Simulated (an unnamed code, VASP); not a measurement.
**P: VASP beside the unnamed code**

File INCAR:

```
SYSTEM = P
PREC     = Accurate       ! precision mode
ENCUT    = 600            ! plane-wave cutoff, eV
EDIFF    = 1E-6           ! SCF threshold, eV
ISMEAR   = 0              ! smearing method
SIGMA    = 0.1            ! smearing width, eV
LREAL    = .False.        ! projectors in reciprocal space
LASPH    = .True.         ! aspherical terms in the spheres
NELM     = 60             ! most SCF steps
ALGO     = Normal         ! electronic algorithm
ISIF     = 3              ! what is computed and relaxed
LWAVE    = .False.        ! write WAVECAR
LCHARG   = .False.        ! write CHGCAR
GGA      = PE             ! functional
IBRION   = 2              ! ionic algorithm
NSW      = 90             ! ionic steps
EDIFFG   = -0.04          ! ionic threshold
```

The input KPOINTS:

```
Automatic mesh
0
Gamma
  6 6 6
  0 0 0
```

POSCAR

```
P
1.0
    2.8324292800      1.6353038100      3.5778263000
   -2.8324292800      1.6353038100      3.5778263000
    0.0000000000     -3.2706076200      3.5778263000
P
7
Direct
    0.4157399000      0.1401304800      0.8131323700
    0.8131323700      0.4157399000      0.1401304800
    0.1401304800      0.8131323700      0.4157399000
    0.5842601000      0.8598695200      0.1868676300
    0.1868676300      0.5842601000      0.8598695200
    0.8598695200      0.1868676300      0.5842601000
    0.0000000000      0.0000000000      0.0000000000
```

Input for the unnamed code:

```yaml
crystal:
  lattice:
    - [2.83242928, 1.63530381, 3.5778263]
    - [-2.83242928, 1.63530381, 3.5778263]
    - [0.0, -3.27060762, 3.5778263]
  atoms:
    - { symbol: P, position: [0.4157399, 0.14013048, 0.81313237] }
    - { symbol: P, position: [0.81313237, 0.4157399, 0.14013048] }
    - { symbol: P, position: [0.14013048, 0.81313237, 0.4157399] }
    - { symbol: P, position: [0.5842601, 0.85986952, 0.18686763] }
    - { symbol: P, position: [0.18686763, 0.5842601, 0.85986952] }
    - { symbol: P, position: [0.85986952, 0.18686763, 0.5842601] }
    - { symbol: P, position: [0.0, 0.0, 0.0] }
basis:
  ecutwfc: 420
kpoints:
  mp_grid: { grid: [6, 6, 6] }
hamiltonian:
  xc: pbe
scf:
  occupations: { method: gaussian, width: 0.1 }
  lower_state_search: "off"
output:
  forces: true
  stress: true
  eigenvalues: true
relax:
  adjacent_minimum: "off"
  f_tol: 0.04
  max_steps: 70
  cell: { stress_tol: 0.4 }
```

Alike in both runs: task relaxation of cell and atoms; functional PBE; k mesh 6 × 6 × 6; occupations gaussian, width 0.1 eV; no spin polarisation.

```csv
,VASP,unnamed code
version,VASP 6.6.1,unnamed code
potentials or method,"VASP PAW PBE potentials, release 64 (P), cutoff 600 eV","scalar-relativistic, plane waves, PAW"
valence electrons in the cell,35,35
```

```tsv
	VASP	unnamed code	unnamed code less VASP
gap on the k mesh at the Fermi level, each at its own relaxed structure (eV)	none	none	-
relaxed volume (Å³/atom)	18.45	18.34	-0.116
relaxed length of the cell vector where the two differ most in proportion (Å)	5.511	5.482	-0.0286
```

A gap of «none» marks a metal or a gap that the smearing closes.

Noted on VASP's run: the volume moved by over 15 %.

Cost of the runs:

|  | VASP | unnamed code |
| --- | --- | --- |
| wall time | not given | 74 s |
| run on | 1 core | 1 thread |
| processor | Intel Xeon 6975P-C (Granite Rapids) | Arm Neoverse V1 |
| launch command | `mpirun -np 1 vasp_std > vasp.out` | `dft run input.yaml --threads 1 --pin off --max-ram 2560MiB --backend cpu --events-out ev --progress --plain --runs-dir out` |

Each run was timed once on a shared host, so it is rough. The unnamed code's time covers its whole relaxation, of 9 steps. The unnamed code was a development build. These times show the scale of the cost.
